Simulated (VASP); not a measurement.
# KScAs (P6_3mc) in VASP: single point with PBE

Aim: the single point of KScAs with PBE.

Everything below comes from runs of VASP 6.6.1. Logs are shortened: lines on timing, memory, paths and dates and some standing lists are left out, and cuts for length are marked.

## 1. The cell of the first run

It takes space group P6_3mc (No. 186, hexagonal). Conventional cell: a = 4.023 Å, b = 4.023 Å, c = 12.569 Å, α = 90.00°, β = 90.00°, γ = 120.00°. Within 4.2 Å of K (site symmetry 3m) lie 4 As at 3.20 to 4.08 Å and 6 Sc at 3.82 to 4.00 Å and 6 K at 4.02 Å. Within 3.4 Å of Sc (site symmetry 3m) lie 3 As at 2.55 Å. Within 3.4 Å of As (site symmetry 3m) lie 3 Sc at 2.55 Å and 3 K at 3.20 Å.

## 2. Single point, PBE

File INCAR:

```
SYSTEM = KScAs
PREC = Accurate ; ENCUT = 500
EDIFF = 1E-6 ; ISMEAR = -1
SIGMA = 0.1 ; LREAL = .FALSE.
LASPH = .TRUE. ; NELM = 120
ALGO = Normal ; ISIF = 2
LWAVE = .FALSE. ; LCHARG = .FALSE.
GGA = PE ; NBANDS = 34
GGA_COMPAT = .FALSE.
```

File KPOINTS:

```
Automatic mesh
0
G
  10 10 3
  0 0 0
```

File POSCAR:

```
KScAs
1.0
    4.0230739900      0.0000000000      0.0000000000
   -2.0115369950      3.4840842766      0.0000000000
    0.0000000000      0.0000000000     12.5694030000
K Sc As
2 2 2
Direct
    0.3333333333      0.6666666667      0.0090950058
    0.6666666667      0.3333333333      0.5090950058
    0.0000000000      0.0000000000      0.2679578171
    0.0000000000      0.0000000000      0.7679578171
    0.3333333333      0.6666666667      0.6847471771
    0.6666666667      0.3333333333      0.1847471771
```

Potentials or basis: VASP PAW PBE potentials, release 64 (K_sv, Sc_sv, As).

Command:

```
cat potpaw_PBE.64/K_sv/POTCAR potpaw_PBE.64/Sc_sv/POTCAR potpaw_PBE.64/As/POTCAR > POTCAR
mpirun -np 1 vasp_std > vasp.out
```

OUTCAR:

```text
SYSTEM = KScAs
   PREC = Accurate
   ENCUT = 500
   EDIFF = 1E-6
   ISMEAR = -1
   LREAL = .FALSE.
   LASPH = .TRUE.
   NELM = 120
   ISIF = 2
   GGA = PE

 ion  position               nearest neighbor table
   1  0.333  0.667  0.009-   6 3.20   6 3.20   6 3.20
   2  0.667  0.333  0.509-   5 3.20   5 3.20   5 3.20
   3  0.000  0.000  0.268-   6 2.55   6 2.55   6 2.55
   4  0.000  0.000  0.768-   5 2.55   5 2.55   5 2.55
   5  0.333  0.667  0.685-   4 2.55   4 2.55   4 2.55   2 3.20   2 3.20   2 3.20
   6  0.667  0.333  0.185-   3 2.55   3 2.55   3 2.55   1 3.20   1 3.20   1 3.20

  LATTYP: Found a hexagonal cell.
 ALAT       =     4.0230739900
 C/A-ratio  =     3.1243280713

  Lattice vectors:

 A1 = (   4.0230739900,   0.0000000000,   0.0000000000)
 A2 = (  -2.0115369950,   3.4840842766,   0.0000000000)
 A3 = (   0.0000000000,   0.0000000000,  12.5694030000)

Analysis of symmetry for initial positions (statically):
=====================================================================
 Subroutine PRICEL returns:
 Original cell was already a primitive cell.

 Routine SETGRP: Setting up the symmetry group for a
 hexagonal supercell.

 Subroutine GETGRP returns: Found 12 space group operations
 (whereof  6 operations were pure point group operations)
 out of a pool of 24 trial point group operations.

The static configuration has the point symmetry C_3v.
 The point group associated with its full space group is C_6v.

Analysis of symmetry for dynamics (positions and initial velocities):
=====================================================================
 Subroutine PRICEL returns:
 Original cell was already a primitive cell.

 Routine SETGRP: Setting up the symmetry group for a
 hexagonal supercell.

 Subroutine GETGRP returns: Found 12 space group operations
 (whereof  6 operations were pure point group operations)
 out of a pool of 24 trial point group operations.

The dynamic configuration has the point symmetry C_3v.
 The point group associated with its full space group is C_6v.

 Subroutine INISYM returns: Found 12 space group operations
 (whereof  6 operations are pure point group operations),
 and found     1 'primitive' translations

[... 101 lines left out ...]
   NELM   =    120;   NELMIN=  2; NELMDL= -5     # of ELM steps
   EDIFF  = 0.1E-05   stopping-criterion for ELM
   LREAL  =      F    real-space projection
   EDIFFG = 0.1E-04   stopping-criterion for IOM
   NSW    =      0    number of steps for IOM
   IBRION =     -1    ionic relax: 0-MD 1-quasi-New 2-CG
   NFREE  =      0    steps in history (QN), initial steepest desc. (CG)
   ISIF   =      2    stress and relaxation
   ISYM   =      2    0-nonsym 1-usesym 2-fastsym
   POTIM  = 0.5000    time-step for ionic-motion
   TEBEG  =    0.0;   TEEND  =   0.0 temperature during run
   PSTRESS=    0.0 pullay stress
   NELECT =      50.0000    total number of electrons
   NUPDOWN=      -1.0000    fix difference up-down
   EMIN   =  10.00;   EMAX   =-10.00  energy-range for DOS
   EFERMI =   0.00;   METHOD = LEGACY
   ISMEAR =    -1;   SIGMA  =   0.10  broadening in eV -4-tet -1-fermi 0-gaus
   EFERMI_NEDOS =   21; number of points for ismear=-14 and -15
   IALGO  =     38    algorithm
   IMIX   =      4    mixing-type and parameters
     AMIX     =   0.40;   BMIX     =  1.00
     AMIX_MAG =   1.60;   BMIX_MAG =  1.00
  volume/ion in A,a.u.               =      29.36       198.16
  Fermi-wavevector in a.u.,A,eV,Ry     =   1.075832  2.033027 15.747575  1.157414
  Thomas-Fermi vector in A             =   2.211699
   LORBIT       =      0    0 simple, 1 ext, 2 COOP (PROOUT), +10 PAW based schemes
   GGA     = PE    functional components
   LHFCALC =     F    Hartree Fock is set to
   AEXX    =    0.0000 exact exchange contribution
   IVDW    =     0    specifies the selected vdW correction
   LEPSILON=     F    determine dielectric tensor
   LRPA    =     F    only Hartree local field effects (RPA)
 non-spin polarized calculation
  energy-cutoff  :      500.00
  volume of cell :      176.18
 maximum number of plane-waves:      4522
 NGX is ok and might be reduce to    30

 number of electron      49.9999997 magnetization

 Free energy of the ion-electron system (eV)
  ---------------------------------------------------
  ext. energy  EPLUGINS =         0.00000000
  ---------------------------------------------------
  free energy    TOTEN  =       -26.32683574 eV

  energy without entropy =      -26.12668605  energy(sigma->0) =      -26.22676090

 E-fermi :   2.6325     XC(G=0):  -8.5084

 val. band max:        2.6227582263   @ k =   0.1000   0.1000   0.0000
 cond. band min:       2.6329829017   @ k =   0.4000   0.0000   0.3333
 fundamental gap:      0.0102246754
 Fermi energy:         2.6324776936

 k-point     1 :       0.0000    0.0000    0.0000
  band No.  band energies     occupation
      1     -47.2520      2.00000
      2     -47.2520      2.00000
      3     -28.3350      2.00000
      4     -28.3347      2.00000
      5     -25.9959      2.00000
      6     -25.9953      2.00000
[... 877 lines left out ...]
     33       4.7671      0.00000
     34       4.9404      0.00000

 [... further k-points ...]

------------------------ aborting loop because EDIFF is reached ----------------------------------------

  FORCE on cell =-STRESS in cart. coord.  units (eV):
  Direction    XX          YY          ZZ          XY          YZ          ZX
  --------------------------------------------------------------------------------------
  -------------------------------------------------------------------------------------
  Total        6.1415578      6.1415578      5.8163248      0.0000000      0.0000000      0.0000000
  in kB       55.8505953     55.8505953     52.8929649      0.0000000      0.0000000      0.0000000
  external PRESSURE =      54.8647185 kB  Pullay stress =       0.0000000 kB

 VOLUME and BASIS-vectors are now :
 -----------------------------------------------------------------------------
  energy-cutoff  :      500.00
  volume of cell :      176.18
      direct lattice vectors                 reciprocal lattice vectors
     4.023073990  0.000000000  0.000000000     0.248566147  0.143509732  0.000000000
    -2.011536995  3.484084277  0.000000000     0.000000000  0.287019464  0.000000000
     0.000000000  0.000000000 12.569403000     0.000000000  0.000000000  0.079558273

 POSITION                                       TOTAL-FORCE (eV/Angst)
 -----------------------------------------------------------------------------------
     -0.00000      2.32272      0.11432        -0.000000      0.000000     -0.013499
      2.01154      1.16136      6.39902         0.000000     -0.000000     -0.013499
      0.00000      0.00000      3.36807        -0.000000      0.000000      0.032574
      0.00000      0.00000      9.65277         0.000000     -0.000000      0.032574
     -0.00000      2.32272      8.60686        -0.000000      0.000000     -0.019075
      2.01154      1.16136      2.32216         0.000000      0.000000     -0.019075
 -----------------------------------------------------------------------------------
    total drift:                               -0.000000      0.000000      0.002177

  FREE ENERGIE OF THE ION-ELECTRON SYSTEM (eV)
  ---------------------------------------------------
  free  energy   TOTEN  =       -26.3268357442 eV

  energy  without entropy=      -26.1266860475  energy(sigma->0) =      -26.22676090
```

OSZICAR:

```text
N       E                     dE             d eps       ncg     rms          rms(c)
DAV:   1     0.684013739033E+03    0.68401E+03   -0.21190E+04  1904   0.131E+03
DAV:   2     0.335950172282E+02   -0.65042E+03   -0.63793E+03  2440   0.481E+02
DAV:   3    -0.276088029673E+02   -0.61204E+02   -0.59613E+02  3304   0.165E+02
DAV:   4    -0.309631281614E+02   -0.33543E+01   -0.33236E+01  3240   0.303E+01
DAV:   5    -0.311585367035E+02   -0.19541E+00   -0.19507E+00  3288   0.659E+00    0.128E+01
DAV:   6    -0.266019955400E+02    0.45565E+01   -0.18194E+01  2896   0.254E+01    0.513E+00
DAV:   7    -0.263655003249E+02    0.23650E+00   -0.13956E+00  3012   0.681E+00    0.400E+00
DAV:   8    -0.263277858257E+02    0.37714E-01   -0.46140E-01  3064   0.306E+00    0.121E+00
DAV:   9    -0.263276530588E+02    0.13277E-03   -0.10880E-01  3336   0.178E+00    0.374E-01
DAV:  10    -0.263268981899E+02    0.75487E-03   -0.18260E-02  2976   0.914E-01    0.169E-01
DAV:  11    -0.263268203313E+02    0.77859E-04   -0.28391E-03  3000   0.370E-01    0.578E-02
DAV:  12    -0.263268330225E+02   -0.12691E-04   -0.41907E-04  3160   0.138E-01    0.184E-02
DAV:  13    -0.263268366399E+02   -0.36174E-05   -0.32086E-05  3288   0.403E-02    0.995E-03
DAV:  14    -0.263268355525E+02    0.10874E-05   -0.83817E-06  2632   0.162E-02    0.209E-03
DAV:  15    -0.263268357442E+02   -0.19174E-06   -0.36965E-07  1328   0.867E-03
   1 F= -.26326836E+02 E0= -.26226761E+02  d E =-.200150E+00
```

It took 4.8 min on 1 thread of Intel Xeon 8481C, shared host; peak memory 0.35 GiB.

Results:

- Free energy: -26.3268 eV
- Pressure: 5.5 GPa
- Largest force: 0.033 eV/Å
- Band gap on the k mesh: zero (bands 25 and 26 overlap by 0.60 eV)

Forces in eV/Å, atoms in the order of the input:
```
K    0.000  0.000 -0.013
K    0.000  0.000 -0.013
Sc   0.000  0.000  0.033
Sc   0.000  0.000  0.033
As   0.000  0.000 -0.019
As   0.000  0.000 -0.019
```

Stress tensor (GPa, compression positive):
```
5.59 0.00 0.00
0.00 5.59 0.00
0.00 0.00 5.29
```

Caveat: the cell stands under pressure.
